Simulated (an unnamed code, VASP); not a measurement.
NiPt in VASP and in the unnamed code

```
CELL_PARAMETERS angstrom
2.79742 0.00000 0.00000
0.00000 2.79742 0.00000
0.00000 0.00000 3.69383
ATOMIC_POSITIONS crystal
Ni 0.50000 0.50000 0.50000
Pt 0.00000 0.00000 0.00000
```

Change from the starting cell: volume scaled by 1.1, PAW files.

Alike in both runs: task single point; functional LDA; k mesh 11 × 11 × 8; occupations fermi-dirac, width 0.1 eV; collinear spin.

|  | VASP | unnamed code |
| --- | --- | --- |
| version | VASP 6.6.1 | unnamed code |
| potentials or method | VASP PAW LDA potentials, release 64 (Ni, Pt) | PAW with the unnamed code's default frozen-core files, scalar-relativistic |
| plane-wave cutoff (eV) | 520 | 420 |
| valence electrons in the cell | 20 | 36 |

```tsv
	VASP	unnamed code	unnamed code less VASP
pressure (GPa)	-27.1	-27.3	-0.25
traceless stress, the component that is largest in VASP (GPa)	1.59	1.69	+0.098
net moment per atom (μB)	0.43	0.49	+0.053
size of the moment on the site where the two differ most (μB)	0.62	0.71	+0.091
```

LDA's correlation is that of Perdew and Zunger in VASP and of Perdew and Wang (1992) in the unnamed code. Site moments also hang on the region over which each program counts them. VASP's potentials hold 20 valence electrons a cell and the unnamed code's 36, so a difference there can come from the potentials and not from the codes.

Neither program's run includes spin-orbit coupling.

Time and hardware:

|  | VASP | unnamed code |
| --- | --- | --- |
| wall time | not given | 13 s |
| run on | 1 core | 1 thread |
| processor | Intel Xeon Platinum 8259CL (Skylake/Cascade Lake) | Intel Xeon Platinum 8259CL (Skylake/Cascade Lake) |
| launch command | `mpirun -np 1 vasp_std > vasp.out` | `dft run input.yaml --threads 1 --pin off --max-ram 3072MiB --backend cpu --events-out ev --progress --plain --runs-dir out` |

Each time is that of a single run on a host shared with other jobs, which can slow it. A time includes anything else that the run computed. The unnamed code was a development build. These times show the scale of the cost.
